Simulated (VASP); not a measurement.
# Si5Ge4C9 in VASP: notebook

Si5Ge4C9 is run at these levels: PBEsol; tasks: single point.

Everything below comes from runs of VASP 6.6.1. Logs are shortened: lines on timing, memory, paths and dates and some standing lists are left out, and cuts for length are marked.

## (1) The cell of the first run

The cell holds a slab with vacuum, 18 atoms: a = 9.429 Å, b = 9.429 Å, c = 15.000 Å, α = 90.00°, β = 90.00°, γ = 120.00°.

## (2) Single point, PBEsol

Contents of INCAR:

```
SYSTEM = Si5Ge4C9
  PREC = Accurate
  ENCUT = 520
  EDIFF = 1E-6
  ISMEAR = -1
  SIGMA = 0.05
  LREAL = .False.
  LASPH = .True.
  NELM = 120
  ALGO = Normal
  ISIF = 2
  LWAVE = .False.
  LCHARG = .False.
  GGA = PS
  NBANDS = 71
  GGA_COMPAT = .False.
  NELMDL = -8
```

Contents of KPOINTS:

```
regular mesh
0
Gamma
  3 3 1
  0 0 0
```

Contents of POSCAR:

```
Si5Ge4C9
1.0
    9.4285830000      0.0000000000      0.0000000000
   -4.7142920000      8.1653920000      0.0000000000
    0.0000000000      0.0000000000     15.0000000000
Si Ge C
5 4 9
Direct
    0.1111300000      0.2239480000      0.4980990000
    0.1106550000      0.5537090000      0.5013470000
    0.4481510000      0.2271200000      0.4976580000
    0.7771680000      0.5531140000      0.4991000000
    0.7787510000      0.8870250000      0.4999120000
    0.1115190000      0.8871910000      0.4983490000
    0.4442760000      0.5541850000      0.5007960000
    0.4418970000      0.8907420000      0.5002360000
    0.7783170000      0.2203540000      0.4983970000
    0.2174930000      0.1069010000      0.5003320000
    0.2225820000      0.4435060000      0.4992890000
    0.2218550000      0.7744240000      0.5001390000
    0.5573000000      0.1143370000      0.5001350000
    0.5573940000      0.4460560000      0.4992500000
    0.5544100000      0.7816970000      0.5002080000
    0.8857130000      0.1070010000      0.4997640000
    0.8861800000      0.4405870000      0.5008520000
    0.8941850000      0.7804250000      0.5014120000
```

Potentials or basis: VASP PAW PBE potentials, release 64 (Si, Ge_d, C).

Command:

```console
> cat potpaw_PBE.64/Si/POTCAR potpaw_PBE.64/Ge_d/POTCAR potpaw_PBE.64/C/POTCAR > POTCAR
> mpirun -np 1 vasp_std > vasp.out
```

OUTCAR:

```text
SYSTEM = Si5Ge4C9
   PREC = Accurate
   ENCUT = 520
   EDIFF = 1E-6
   ISMEAR = -1
   LREAL = .False.
   LASPH = .True.
   NELM = 120
   ISIF = 2
   GGA = PS
   NELMDL = -8

 ion  position               nearest neighbor table
   1  0.111  0.224  0.498-  11 1.79  10 1.83  16 1.84   2 3.11
   2  0.111  0.554  0.501-  12 1.80  11 1.81  17 1.83   1 3.11   4 3.14
   3  0.448  0.227  0.498-  14 1.79  13 1.81  10 1.88   4 3.09
   4  0.777  0.553  0.499-  14 1.79  17 1.81  18 1.86   3 3.09   5 3.14   2 3.14
   5  0.779  0.887  0.500-  16 1.80  18 1.81  15 1.83   4 3.14
   6  0.112  0.887  0.498-  18 1.78  10 1.79  12 1.82
   7  0.444  0.554  0.501-  14 1.81  11 1.81  15 1.86
   8  0.442  0.891  0.500-  12 1.80  15 1.81  13 1.83
   9  0.778  0.220  0.498-  17 1.80  16 1.80  13 1.81
  10  0.217  0.107  0.500-   6 1.79   1 1.83   3 1.88
  11  0.223  0.444  0.499-   1 1.79   7 1.81   2 1.81
  12  0.222  0.774  0.500-   8 1.80   2 1.80   6 1.82
  13  0.557  0.114  0.500-   9 1.81   3 1.81   8 1.83
  14  0.557  0.446  0.499-   3 1.79   4 1.79   7 1.81
  15  0.554  0.782  0.500-   8 1.81   5 1.83   7 1.86
  16  0.886  0.107  0.500-   5 1.80   9 1.80   1 1.84
  17  0.886  0.441  0.501-   9 1.80   4 1.81   2 1.83
  18  0.894  0.780  0.501-   6 1.78   5 1.81   4 1.86

  LATTYP: Found a hexagonal cell.
 ALAT       =     9.4285830000
 C/A-ratio  =     1.5909071384

  Lattice vectors:

 A1 = (   9.4285830000,   0.0000000000,   0.0000000000)
 A2 = (  -4.7142920000,   8.1653920000,   0.0000000000)
 A3 = (   0.0000000000,   0.0000000000,  15.0000000000)

Analysis of symmetry for initial positions (statically):
=====================================================================
 Subroutine PRICEL returns:
 Original cell was already a primitive cell.

 Routine SETGRP: Setting up the symmetry group for a
 hexagonal supercell.

 Subroutine GETGRP returns: Found  1 space group operations
 (whereof  1 operations were pure point group operations)
 out of a pool of 24 trial point group operations.

The static configuration has the point symmetry C_1 .

Analysis of symmetry for dynamics (positions and initial velocities):
=====================================================================
 Subroutine PRICEL returns:
 Original cell was already a primitive cell.

 Routine SETGRP: Setting up the symmetry group for a
 hexagonal supercell.

 Subroutine GETGRP returns: Found  1 space group operations
 (whereof  1 operations were pure point group operations)
 out of a pool of 24 trial point group operations.

The dynamic configuration has the point symmetry C_1 .

 Subroutine INISYM returns: Found  1 space group operations
 (whereof  1 operations are pure point group operations),
 and found     1 'primitive' translations

----------------------------------------------------------------------------------------

                                     Primitive cell

  volume of cell :    1154.8211

  direct lattice vectors                    reciprocal lattice vectors
     9.428583000  0.000000000  0.000000000     0.106060476  0.061234054  0.000000000
    -4.714292000  8.165392000  0.000000000     0.000000000  0.122468095  0.000000000
     0.000000000  0.000000000 15.000000000     0.000000000  0.000000000  0.066666667

  length of vectors
     9.428583000  9.428582904 15.000000000     0.122468093  0.122468095  0.066666667

  position of ions in fractional coordinates (direct lattice)
     0.111130000  0.223948000  0.498099000
     0.110655000  0.553709000  0.501347000
     0.448151000  0.227120000  0.497658000
     0.777168000  0.553114000  0.499100000
     0.778751000  0.887025000  0.499912000
     0.111519000  0.887191000  0.498349000
[... 10 lines left out ...]
     0.886180000  0.440587000  0.500852000
     0.894185000  0.780425000  0.501412000

  ion indices of the primitive-cell ions
   primitive index   ion index
                 1           1
                 2           2
                 3           3
                 4           4
                 5           5
                 6           6
[... 10 lines left out ...]
                17          17
                18          18

----------------------------------------------------------------------------------------

 KPOINTS: regular mesh

Automatic generation of k-mesh.
 Grid dimensions read from file:
 generate k-points for:    3    3    1

 Generating k-lattice:

  Cartesian coordinates                     Fractional coordinates (reciprocal lattice)
     0.035353492  0.020411351  0.000000000     0.333333333 -0.000000000  0.000000000
     0.000000000  0.040822698  0.000000000     0.000000000  0.333333333  0.000000000
     0.000000000  0.000000000  0.066666667     0.000000000  0.000000000  1.000000000

  Length of vectors
     0.040822698  0.040822698  0.066666667

  Shift w.r.t. Gamma in fractional coordinates (k-lattice)
     0.000000000  0.000000000  0.000000000

 Subroutine IBZKPT returns following result:
 ===========================================

 Found      5 irreducible k-points:

 Following reciprocal coordinates:
            Coordinates               Weight
  0.000000  0.000000  0.000000      1.000000
  0.333333 -0.000000  0.000000      2.000000
  0.000000  0.333333  0.000000      2.000000
 -0.333333  0.333333  0.000000      2.000000
  0.333333  0.333333  0.000000      2.000000
   k-points           NKPTS =      5   k-points in BZ     NKDIM =      5   number of bands    NBANDS=     71
   number of dos      NEDOS =    301   number of ions     NIONS =     18
   total plane-waves  NPLWV = 548800
   dimension x,y,z NGX =    70 NGY =   70 NGZ =  112
   dimension x,y,z NGXF=   140 NGYF=  140 NGZF=  224
   ions per type =               5   4   9
   NGX,Y,Z   is equivalent  to a cutoff of  12.34, 12.34, 12.41 a.u.
   NGXF,Y,Z  is equivalent  to a cutoff of  24.68, 24.68, 24.83 a.u.
 SYSTEM =  Si5Ge4C9
   PREC   = accura    normal or accurate (medium, high low for compatibility)
   ISTART =      0    job   : 0-new  1-cont  2-samecut
   ICHARG =      2    charge: 1-file 2-atom 10-const
   ISPIN  =      1    spin polarized calculation?
   LNONCOLLINEAR =      F non collinear calculations
   LSORBIT =      F    spin-orbit coupling
   LASPH  =      T    aspherical Exc in radial PAW
   ENCUT  =  520.0 eV  38.22 Ry    6.18 a.u.  17.53 17.53 27.89*2*pi/ulx,y,z
   NELM   =    120;   NELMIN=  2; NELMDL= -8     # of ELM steps
   EDIFF  = 0.1E-05   stopping-criterion for ELM
   LREAL  =      F    real-space projection
   EDIFFG = 0.1E-04   stopping-criterion for IOM
   NSW    =      0    number of steps for IOM
   IBRION =     -1    ionic relax: 0-MD 1-quasi-New 2-CG
   NFREE  =      0    steps in history (QN), initial steepest desc. (CG)
   ISIF   =      2    stress and relaxation
   ISYM   =      2    0-nonsym 1-usesym 2-fastsym
   POTIM  = 0.5000    time-step for ionic-motion
   TEBEG  =    0.0;   TEEND  =   0.0 temperature during run
   PSTRESS=    0.0 pullay stress
   NELECT =     112.0000    total number of electrons
   NUPDOWN=      -1.0000    fix difference up-down
   EMIN   =  10.00;   EMAX   =-10.00  energy-range for DOS
   EFERMI =   0.00;   METHOD = LEGACY
   ISMEAR =    -1;   SIGMA  =   0.05  broadening in eV -4-tet -1-fermi 0-gaus
   EFERMI_NEDOS =   21; number of points for ismear=-14 and -15
   IALGO  =     38    algorithm
   IMIX   =      4    mixing-type and parameters
     AMIX     =   0.40;   BMIX     =  1.00
     AMIX_MAG =   1.60;   BMIX_MAG =  1.00
  volume/ion in A,a.u.               =      64.16       432.95
  Fermi-wavevector in a.u.,A,eV,Ry     =   0.752158  1.421373  7.697389  0.565742
  Thomas-Fermi vector in A             =   1.849305
   LORBIT       =      0    0 simple, 1 ext, 2 COOP (PROOUT), +10 PAW based schemes
   GGA     = PS    functional components
   LHFCALC =     F    Hartree Fock is set to
   AEXX    =    0.0000 exact exchange contribution
   IVDW    =     0    specifies the selected vdW correction
   LEPSILON=     F    determine dielectric tensor
   LRPA    =     F    only Hartree local field effects (RPA)
 non-spin polarized calculation
  energy-cutoff  :      520.00
  volume of cell :     1154.82
 maximum number of plane-waves:     31117
 NGX is ok and might be reduce to    70
   NGX = 35   NGY = 35   NGZ = 55

 number of electron     112.0000002 magnetization

 Free energy of the ion-electron system (eV)
  ---------------------------------------------------
  ext. energy  EPLUGINS =         0.00000000
  ---------------------------------------------------
  free energy    TOTEN  =      -124.00690709 eV

  energy without entropy =     -124.00690709  energy(sigma->0) =     -124.00690709

 E-fermi :  -1.7346     XC(G=0):  -2.9467

 val. band max:       -2.8134242776   @ k =   0.0000   0.0000   0.0000
 cond. band min:      -0.5402737018   @ k =   0.0000   0.0000   0.0000
 fundamental gap:      2.2731505758
 Fermi energy:        -1.7345642429

 k-point     1 :       0.0000    0.0000    0.0000
  band No.  band energies     occupation
      1     -27.0018      2.00000
      2     -26.8980      2.00000
      3     -26.8846      2.00000
      4     -26.8679      2.00000
      5     -26.8663      2.00000
      6     -26.8605      2.00000
[... 60 lines left out ...]
     67       1.3349      0.00000
     68       1.3515      0.00000

 k-point     2 :       0.3333   -0.0000    0.0000
  band No.  band energies     occupation
      1     -27.0018      2.00000
      2     -26.8979      2.00000
      3     -26.8848      2.00000
      4     -26.8678      2.00000
      5     -26.8663      2.00000
      6     -26.8605      2.00000
[... 60 lines left out ...]
     67       1.8188      0.00000
     68       1.9255      0.00000

 k-point     3 :       0.0000    0.3333    0.0000
  band No.  band energies     occupation
      1     -27.0018      2.00000
      2     -26.8980      2.00000
      3     -26.8847      2.00000
      4     -26.8679      2.00000
      5     -26.8663      2.00000
      6     -26.8605      2.00000
[... 60 lines left out ...]
     67       1.8191      0.00000
     68       1.9123      0.00000

 k-point     4 :      -0.3333    0.3333    0.0000
  band No.  band energies     occupation
      1     -27.0018      2.00000
      2     -26.8980      2.00000
      3     -26.8847      2.00000
      4     -26.8679      2.00000
      5     -26.8663      2.00000
      6     -26.8605      2.00000
[... 60 lines left out ...]
     67       1.8093      0.00000
     68       1.9132      0.00000

 k-point     5 :       0.3333    0.3333    0.0000
  band No.  band energies     occupation
      1     -27.0018      2.00000
      2     -26.8979      2.00000
      3     -26.8848      2.00000
      4     -26.8678      2.00000
      5     -26.8663      2.00000
      6     -26.8605      2.00000
[... 60 lines left out ...]
     67       1.6727      0.00000
     68       1.8276      0.00000
 [bands above 68 left out]

------------------------ aborting loop because EDIFF is reached ----------------------------------------

  FORCE on cell =-STRESS in cart. coord.  units (eV):
  Direction    XX          YY          ZZ          XY          YZ          ZX
  --------------------------------------------------------------------------------------
  -------------------------------------------------------------------------------------
  Total        1.7242400      1.6277033     -0.1023021     -0.0769850      0.0903507     -0.0432781
  in kB        2.3921785      2.2582453     -0.1419320     -0.1068076      0.1253509     -0.0600432
  external PRESSURE =       1.5028306 kB  Pullay stress =       0.0000000 kB

 VOLUME and BASIS-vectors are now :
 -----------------------------------------------------------------------------
  energy-cutoff  :      520.00
  volume of cell :     1154.82
      direct lattice vectors                 reciprocal lattice vectors
     9.428583000  0.000000000  0.000000000     0.106060476  0.061234054  0.000000000
    -4.714292000  8.165392000  0.000000000     0.000000000  0.122468095  0.000000000
     0.000000000  0.000000000 15.000000000     0.000000000  0.000000000  0.066666667

 POSITION                                       TOTAL-FORCE (eV/Angst)
 -----------------------------------------------------------------------------------
     -0.00796      1.82862      7.47149        -0.075469     -1.125805      0.169454
     -1.56703      4.52125      7.52021        -0.266149     -0.184557     -0.141211
      3.15472      1.85452      7.46487        -0.763112     -1.263441      0.225208
      4.72005      4.51639      7.48650         0.376660      0.935975      0.149168
      3.16082      7.24291      7.49868        -0.396329     -0.153022      0.040753
     -3.13101      7.24426      7.47523         0.688343      0.035147      0.097394
[... 10 lines left out ...]
      6.27837      3.59757      7.51278         0.417446      2.382307     -0.055845
      4.75175      6.37248      7.52118        -2.605787     -2.326116     -0.105790
 -----------------------------------------------------------------------------------
    total drift:                                0.000049     -0.000141     -0.000152

  FREE ENERGIE OF THE ION-ELECTRON SYSTEM (eV)
  ---------------------------------------------------
  free  energy   TOTEN  =      -124.0069070920 eV

  energy  without entropy=     -124.0069070918  energy(sigma->0) =     -124.00690709
```

Wall time 18 min (1 thread of AMD EPYC 9755, shared host); peak memory 1.1 GiB.

Results:

| Quantity | Value |
| --- | --- |
| Free energy | -124.0069 eV |
| Largest force | 3.495 eV/Å |
| Band gap on the k mesh | 2.27 eV |

Forces in eV/Å, atoms in the order of the input:
```
Si  -0.075 -1.126  0.169
Si  -0.266 -0.185 -0.141
Si  -0.763 -1.263  0.225
Si   0.377  0.936  0.149
Si  -0.396 -0.153  0.041
Ge   0.688  0.035  0.097
Ge  -0.191  1.248 -0.080
Ge   0.483  0.349 -0.019
Ge  -0.134 -0.235  0.077
C    0.897  3.177 -0.190
C   -1.628 -0.648  0.043
C   -0.505 -1.536  0.013
C   -1.864  0.460 -0.113
C    1.281 -0.696 -0.063
C    2.182 -0.257  0.040
C    2.101 -0.164 -0.089
C    0.417  2.382 -0.056
C   -2.606 -2.326 -0.106
```

Caveat: there is no dipole correction, which matters where the two faces differ; the PAW data sets were made with another functional, which shifts forces and pressure a little.

(Part 1 of 2 ends here.)
